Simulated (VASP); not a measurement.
Wanted: the native input for a VASP 6.6.1 run.

| Item | Value |
| --- | --- |
| Task | single point |
| Functional | PBEsol |
| Potentials or basis | VASP PAW PBE potentials, release 64 (C, O) |
| Cutoff | 520 eV |
| k mesh | 8 × 8 × 8 |
| Occupations | gaussian, width 0.01 eV |
| Spin | no spin polarisation |
| Dipole correction | no |
| k mesh for the DOS | 12 × 12 × 12 |
| Occupations for the DOS | tetrahedron |
| Further INCAR settings | ALGO = Normal; EDIFF = 1e-06; NBANDS = 25 |

CO2:

```xyz
6
Lattice="-1.9591 1.9591 2.9677 1.9591 -1.9591 2.9677 1.9591 1.9591 -2.9677" Properties=species:S:1:pos:R:3 pbc="T T T"
C     0.0000    1.9591    1.4838
C     0.0000    0.0000    0.0000
O    -0.9795    1.3036    2.2258
O     2.9386    0.6555   -0.7419
O     0.6555    0.9795    0.7419
O     1.3036    0.9795    3.7096
```

These files were run (other wordings do the same):

POSCAR

```
CO2
1.0
   -1.9590777082      1.9590777082      2.9676792105
    1.9590777082     -1.9590777082      2.9676792105
    1.9590777082      1.9590777082     -2.9676792105
C O
2 4
Direct
    0.7500000000      0.2500000000      0.5000000000
    0.0000000000      0.0000000000      0.0000000000
    0.7077078114      0.1250000000      0.0827078114
    0.0422921886      0.6250000000      0.9172921886
    0.3750000000      0.2922921886      0.4172921886
    0.8750000000      0.9577078114      0.5827078114
```

INCAR.step1

```
SYSTEM = CO2
PREC = Accurate
ENCUT = 520
EDIFF = 1E-6
ISMEAR = 0
SIGMA = 0.01
LREAL = .FALSE.
LASPH = .TRUE.
NELM = 100
ALGO = Normal
ISIF = 2
LWAVE = .FALSE.
LCHARG = .TRUE.
GGA = PS
NBANDS = 25
```

KPOINTS.step1

```
regular mesh
0
G
  8 8 8
  0 0 0
```

INCAR.step2

```
SYSTEM = CO2
PREC = Accurate
ENCUT = 520
EDIFF = 1E-6
ISMEAR = -5
SIGMA = 0.01
LREAL = .FALSE.
LASPH = .TRUE.
NELM = 100
ALGO = Normal
ISIF = 2
LWAVE = .FALSE.
LCHARG = .FALSE.
GGA = PS
LORBIT = 11
NBANDS = 25
NEDOS = 2001
ICHARG = 11
```

KPOINTS.step2

```
regular mesh
0
G
  12 12 12
  0 0 0
```

Potentials or basis: VASP PAW PBE potentials, release 64 (C, O).

Launch:

```sh
$ cat potpaw_PBE.64/C/POTCAR potpaw_PBE.64/O/POTCAR > POTCAR
$ cp INCAR.step1 INCAR
$ cp KPOINTS.step1 KPOINTS
$ mpirun -np 1 vasp_std > vasp.out
$ cp INCAR.step2 INCAR
$ cp KPOINTS.step2 KPOINTS
$ mpirun -np 1 vasp_std > vasp.out
```

It gave:

- Valence electrons inside the program's atomic spheres: C 2.37; O 5.18

It took 2.7 min on 1 thread of Intel Xeon 8481C, on a shared host, peak memory 0.26 GiB.
